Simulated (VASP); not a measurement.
# CoPtO2 in VASP: single point with PBE

Aim: the single point of CoPtO2 with PBE.

All numbers are computed with VASP 6.6.1; they aren't measurements. Logs are shortened: lines on timing, memory, paths and dates and some standing lists are left out, and cuts for length are marked.

### Step 1. The cell of the first run

The cell holds a slab with vacuum, 8 atoms: a = 2.855 Å, b = 2.855 Å, c = 24.913 Å, α = 90.00°, β = 90.00°, γ = 120.00°.

### Step 2. Single point, PBE

Contents of INCAR:

```
PREC     = Accurate       # precision mode
ENCUT    = 520            # plane-wave cutoff, eV
EDIFF    = 1E-6           # SCF threshold, eV
ISMEAR   = 0              # smearing method
SIGMA    = 0.1            # smearing width, eV
LREAL    = F              # projectors in reciprocal space
LASPH    = T              # aspherical terms in the spheres
NELM     = 60             # most SCF steps
ALGO     = Normal         # electronic algorithm
ISIF     = 2              # what is computed and relaxed
LWAVE    = F              # write WAVECAR
LCHARG   = T              # write CHGCAR
LDIPOL   = T            
IDIPOL   = 3            
DIPOL    = 0.5 0.5 0.490
GGA      = PE             # functional
LELF     = T              # ELF
LVHAR    = T            
LVACPOTAV= T            
NBANDS   = 41             # bands
```

Contents of KPOINTS:

```
Automatic mesh
0
Gamma
  12 12 1
```

Contents of POSCAR:

```
CoPtO2
1.0
    2.8547899553      0.0000000000      0.0000000000
   -1.4273949777      2.4723206238      0.0000000000
    0.0000000000      0.0000000000     24.9130363141
O Co Pt
4 2 2
Direct
    0.0000000000      0.0000000000      0.3010472070
    0.6666666667      0.3333333333      0.3790312227
    0.6666666667      0.3333333333      0.5403229258
    0.3333333333      0.6666666667      0.6183069415
    0.3333333333      0.6666666667      0.3400392149
    0.0000000000      0.0000000000      0.5793149336
    0.6666666667      0.3333333333      0.4596770742
    0.3333333333      0.6666666667      0.6989527930
```

Potentials or basis: VASP PAW PBE potentials, release 64 (O, Co, Pt).

Launch:

```bash
$ cat potpaw_PBE.64/O/POTCAR potpaw_PBE.64/Co/POTCAR potpaw_PBE.64/Pt/POTCAR > POTCAR
$ mpirun -np 1 vasp_std > vasp.out
```

OUTCAR:

```text
PREC = Accurate
   ENCUT = 520
   EDIFF = 1E-6
   ISMEAR = 0
   LREAL = F
   LASPH = T
   NELM = 60
   ISIF = 2
   GGA = PE

 ion  position               nearest neighbor table
   1  0.000  0.000  0.301-   5 1.91   5 1.91   5 1.91
   2  0.667  0.333  0.379-   5 1.91   5 1.91   5 1.91   7 2.01
   3  0.667  0.333  0.540-   6 1.91   6 1.91   6 1.91   7 2.01
   4  0.333  0.667  0.618-   6 1.91   6 1.91   6 1.91   8 2.01
   5  0.333  0.667  0.340-   2 1.91   2 1.91   2 1.91   1 1.91   1 1.91   1 1.91
   6  0.000  0.000  0.579-   3 1.91   3 1.91   3 1.91   4 1.91   4 1.91   4 1.91
   7  0.667  0.333  0.460-   2 2.01   3 2.01
   8  0.333  0.667  0.699-   4 2.01

  LATTYP: Found a hexagonal cell.
 ALAT       =     2.8547899553
 C/A-ratio  =     8.7267493245

  Lattice vectors:

 A1 = (   2.8547899553,   0.0000000000,   0.0000000000)
 A2 = (  -1.4273949777,   2.4723206238,   0.0000000000)
 A3 = (   0.0000000000,   0.0000000000,  24.9130363141)

Analysis of symmetry for initial positions (statically):
=====================================================================
 Subroutine PRICEL returns:
 Original cell was already a primitive cell.

 Routine SETGRP: Setting up the symmetry group for a
 hexagonal supercell.

 Subroutine GETGRP returns: Found  6 space group operations
 (whereof  6 operations were pure point group operations)
 out of a pool of 24 trial point group operations.

The static configuration has the point symmetry C_3v.

Analysis of symmetry for dynamics (positions and initial velocities):
=====================================================================
 Subroutine PRICEL returns:
 Original cell was already a primitive cell.

 Routine SETGRP: Setting up the symmetry group for a
 hexagonal supercell.

 Subroutine GETGRP returns: Found  6 space group operations
 (whereof  6 operations were pure point group operations)
 out of a pool of 24 trial point group operations.

The dynamic configuration has the point symmetry C_3v.

 Subroutine INISYM returns: Found  6 space group operations
 (whereof  6 operations are pure point group operations),
 and found     1 'primitive' translations

----------------------------------------------------------------------------------------

                                     Primitive cell

  volume of cell :     175.8351

  direct lattice vectors                    reciprocal lattice vectors
     2.854789955  0.000000000  0.000000000     0.350288468  0.202239141  0.000000000
    -1.427394978  2.472320624  0.000000000     0.000000000  0.404478283  0.000000000
     0.000000000  0.000000000 24.913036314     0.000000000  0.000000000  0.040139628

  length of vectors
     2.854789955  2.854789955 24.913036314     0.404478283  0.404478283  0.040139628

  position of ions in fractional coordinates (direct lattice)
     0.000000000  0.000000000  0.301047207
     0.666666667  0.333333333  0.379031223
     0.666666667  0.333333333  0.540322926
     0.333333333  0.666666667  0.618306942
     0.333333333  0.666666667  0.340039215
     0.000000000  0.000000000  0.579314934
     0.666666667  0.333333333  0.459677074
     0.333333333  0.666666667  0.698952793

  ion indices of the primitive-cell ions
   primitive index   ion index
                 1           1
                 2           2
                 3           3
                 4           4
                 5           5
                 6           6
                 7           7
                 8           8

----------------------------------------------------------------------------------------

 KPOINTS: Automatic mesh

Automatic generation of k-mesh.
 Grid dimensions read from file:
 generate k-points for:   12   12    1

 Generating k-lattice:

  Cartesian coordinates                     Fractional coordinates (reciprocal lattice)
     0.029190706  0.016853262  0.000000000     0.083333333  0.000000000  0.000000000
     0.000000000  0.033706524  0.000000000     0.000000000  0.083333333  0.000000000
     0.000000000  0.000000000  0.040139628     0.000000000  0.000000000  1.000000000

  Length of vectors
     0.033706524  0.033706524  0.040139628

  Shift w.r.t. Gamma in fractional coordinates (k-lattice)
     0.000000000  0.000000000  0.000000000

 Subroutine IBZKPT returns following result:
 ===========================================

 Found     19 irreducible k-points:

 Following reciprocal coordinates:
            Coordinates               Weight
  0.000000  0.000000  0.000000      1.000000
  0.083333  0.000000  0.000000      6.000000
  0.166667  0.000000  0.000000      6.000000
  0.250000  0.000000  0.000000      6.000000
  0.333333  0.000000  0.000000      6.000000
  0.416667  0.000000  0.000000      6.000000
[... 11 lines left out ...]
  0.333333  0.250000  0.000000     12.000000
  0.333333  0.333333  0.000000      2.000000
   k-points           NKPTS =     19   k-points in BZ     NKDIM =     19   number of bands    NBANDS=     41
   number of dos      NEDOS =    301   number of ions     NIONS =      8
   total plane-waves  NPLWV = 110592
   dimension x,y,z NGX =    24 NGY =   24 NGZ =  192
   dimension x,y,z NGXF=    48 NGYF=   48 NGZF=  384
   ions per type =               4   2   2
   NGX,Y,Z   is equivalent  to a cutoff of  13.98, 13.98, 12.81 a.u.
   NGXF,Y,Z  is equivalent  to a cutoff of  27.95, 27.95, 25.62 a.u.
 SYSTEM =  unknown system
   PREC   = accura    normal or accurate (medium, high low for compatibility)
   ISTART =      0    job   : 0-new  1-cont  2-samecut
   ICHARG =      2    charge: 1-file 2-atom 10-const
   ISPIN  =      1    spin polarized calculation?
   LNONCOLLINEAR =      F non collinear calculations
   LSORBIT =      F    spin-orbit coupling
   LASPH  =      T    aspherical Exc in radial PAW
   ENCUT  =  520.0 eV  38.22 Ry    6.18 a.u.   5.31  5.31 46.32*2*pi/ulx,y,z
   NELM   =     60;   NELMIN=  2; NELMDL= -5     # of ELM steps
   EDIFF  = 0.1E-05   stopping-criterion for ELM
   LREAL  =      F    real-space projection
   EDIFFG = 0.1E-04   stopping-criterion for IOM
   NSW    =      0    number of steps for IOM
   IBRION =     -1    ionic relax: 0-MD 1-quasi-New 2-CG
   NFREE  =      0    steps in history (QN), initial steepest desc. (CG)
   ISIF   =      2    stress and relaxation
   ISYM   =      2    0-nonsym 1-usesym 2-fastsym
   POTIM  = 0.5000    time-step for ionic-motion
   TEBEG  =    0.0;   TEEND  =   0.0 temperature during run
   PSTRESS=    0.0 pullay stress
   NELECT =      62.0000    total number of electrons
   NUPDOWN=      -1.0000    fix difference up-down
   EMIN   =  10.00;   EMAX   =-10.00  energy-range for DOS
   EFERMI =   0.00;   METHOD = LEGACY
   ISMEAR =     0;   SIGMA  =   0.10  broadening in eV -4-tet -1-fermi 0-gaus
   EFERMI_NEDOS =   21; number of points for ismear=-14 and -15
   IALGO  =     38    algorithm
   IMIX   =      4    mixing-type and parameters
     AMIX     =   0.40;   BMIX     =  1.00
     AMIX_MAG =   1.60;   BMIX_MAG =  1.00
  volume/ion in A,a.u.               =      21.98       148.32
  Fermi-wavevector in a.u.,A,eV,Ry     =   1.156565  2.185592 18.199745  1.337643
  Thomas-Fermi vector in A             =   2.293184
   LORBIT       =      0    0 simple, 1 ext, 2 COOP (PROOUT), +10 PAW based schemes
   GGA     = PE    functional components
   LHFCALC =     F    Hartree Fock is set to
   AEXX    =    0.0000 exact exchange contribution
   IVDW    =     0    specifies the selected vdW correction
   LEPSILON=     F    determine dielectric tensor
   LRPA    =     F    only Hartree local field effects (RPA)
 non-spin polarized calculation
 Gauss-broadening in eV      SIGMA  =   0.10
  energy-cutoff  :      520.00
  volume of cell :      175.84
 maximum number of plane-waves:      4767
 NGX is ok and might be reduce to    24
   NGX = 11   NGY = 11   NGZ = 93

 dipolmoment           0.000000      0.000000      0.140358 electrons x Angstroem

 number of electron      62.0000007 magnetization

 dipolmoment           0.000000      0.000000     -0.103707 electrons x Angstroem

 Free energy of the ion-electron system (eV)
  ---------------------------------------------------
  ext. energy  EPLUGINS =         0.00000000
  ---------------------------------------------------
  free energy    TOTEN  =       -51.18526123 eV

  energy without entropy =      -51.13441154  energy(sigma->0) =      -51.15983638

 E-fermi :   0.4005     XC(G=0):  -6.6345

 val. band max:        0.3995232732   @ k =   0.0833   0.0833   0.0000
 cond. band min:       0.4196892094   @ k =   0.0833   0.0000   0.0000
 fundamental gap:      0.0201659362
 Fermi energy:         0.4005037291

 k-point     1 :       0.0000    0.0000    0.0000
  band No.  band energies     occupation
      1     -20.8561      2.00000
      2     -19.8656      2.00000
      3     -19.2765      2.00000
      4     -17.4683      2.00000
      5      -8.4493      2.00000
      6      -6.9805      2.00000
[... 33 lines left out ...]
     40       5.5191      0.00000
     41       6.0075      0.00000

 k-point     2 :       0.0833    0.0000    0.0000
  band No.  band energies     occupation
      1     -20.7805      2.00000
      2     -19.7994      2.00000
      3     -19.2636      2.00000
      4     -17.4528      2.00000
      5      -8.3602      2.00000
      6      -6.9710      2.00000
[... 33 lines left out ...]
     40       5.8323      0.00000
     41       6.3060      0.00000

 k-point     3 :       0.1667    0.0000    0.0000
  band No.  band energies     occupation
      1     -20.5668      2.00000
      2     -19.6186      2.00000
      3     -19.2265      2.00000
      4     -17.4079      2.00000
      5      -8.1255      2.00000
      6      -7.0610      2.00000
[... 655 lines left out ...]
      2     -19.2461      2.00000
      3     -18.6754      2.00000
      4     -17.0815      2.00000
      5      -7.4307      2.00000
      6      -7.1820      2.00000
[... 33 lines left out ...]
     40       8.2773      0.00000
     41       9.9282      0.00000

 k-point    19 :       0.3333    0.3333    0.0000
  band No.  band energies     occupation
      1     -19.2957      2.00000
      2     -19.2534      2.00000
      3     -18.6463      2.00000
      4     -17.0571      2.00000
      5      -7.2828      2.00000
      6      -7.0715      2.00000
[... 33 lines left out ...]
     40       7.9929      0.00000
     41       8.1221      0.00000

------------------------ aborting loop because EDIFF is reached ----------------------------------------

  FORCE on cell =-STRESS in cart. coord.  units (eV):
  Direction    XX          YY          ZZ          XY          YZ          ZX
  --------------------------------------------------------------------------------------
  -------------------------------------------------------------------------------------
  Total       -2.8551763     -2.8551763      1.3654349      0.0000000      0.0000000     -0.0000000
  in kB      -26.0158432    -26.0158432     12.4415927      0.0000000      0.0000000     -0.0000000
  external PRESSURE =     -13.1966979 kB  Pullay stress =       0.0000000 kB

 VOLUME and BASIS-vectors are now :
 -----------------------------------------------------------------------------
  energy-cutoff  :      520.00
  volume of cell :      175.84
      direct lattice vectors                 reciprocal lattice vectors
     2.854789955  0.000000000  0.000000000     0.350288468  0.202239141  0.000000000
    -1.427394978  2.472320624  0.000000000     0.000000000  0.404478283  0.000000000
     0.000000000  0.000000000 24.913036314     0.000000000  0.000000000  0.040139628

 POSITION                                       TOTAL-FORCE (eV/Angst)
 -----------------------------------------------------------------------------------
      0.00000      0.00000      7.50000        -0.000000     -0.000000      1.239179
      1.42739      0.82411      9.44282         0.000000     -0.000000      0.318842
      1.42739      0.82411     13.46108         0.000000     -0.000000     -0.080488
     -0.00000      1.64821     15.40390         0.000000     -0.000000     -0.522478
     -0.00000      1.64821      8.47141        -0.000000      0.000000     -1.558077
      0.00000      0.00000     14.43249         0.000000     -0.000000      0.060962
      1.42739      0.82411     11.45195        -0.000000      0.000000     -0.197025
     -0.00000      1.64821     17.41304        -0.000000     -0.000000      0.739085
 -----------------------------------------------------------------------------------
    total drift:                               -0.000000      0.000000      0.000157

  FREE ENERGIE OF THE ION-ELECTRON SYSTEM (eV)
  ---------------------------------------------------
  free  energy   TOTEN  =       -51.1852612268 eV

  energy  without entropy=      -51.1344115375  energy(sigma->0) =      -51.15983638

 vacuum level on the upper side and lower side of the slab         5.526         8.184
```

Wall time 7.1 min (1 thread of AMD EPYC 7R13, shared host); peak memory 0.37 GiB.

Results:

```yaml
Free_energy: -51.1853 eV
Largest_force: 1.558 eV/Å
Band_gap_on_the_k_mesh: zero (bands 31 and 32 overlap by 0.71 eV)
```

Forces on the atoms (eV/Å):
```
O    0.000  0.000  1.239
O    0.000  0.000  0.319
O    0.000  0.000 -0.080
O    0.000  0.000 -0.522
Co   0.000  0.000 -1.558
Co   0.000  0.000  0.061
Pt   0.000  0.000 -0.197
Pt   0.000  0.000  0.739
```

Caveat: spin-orbit coupling is left out, which moves the levels of the heavy elements; the run has no spin polarisation; semilocal functionals often make such compounds metallic where correlation or magnetic order opens a gap, which also shifts bond lengths. Spin polarisation is off, so any magnetic state and its effect on volume and gap are missing.

The gap in the log of VASP goes by the Fermi energy; the results here count the filled bands.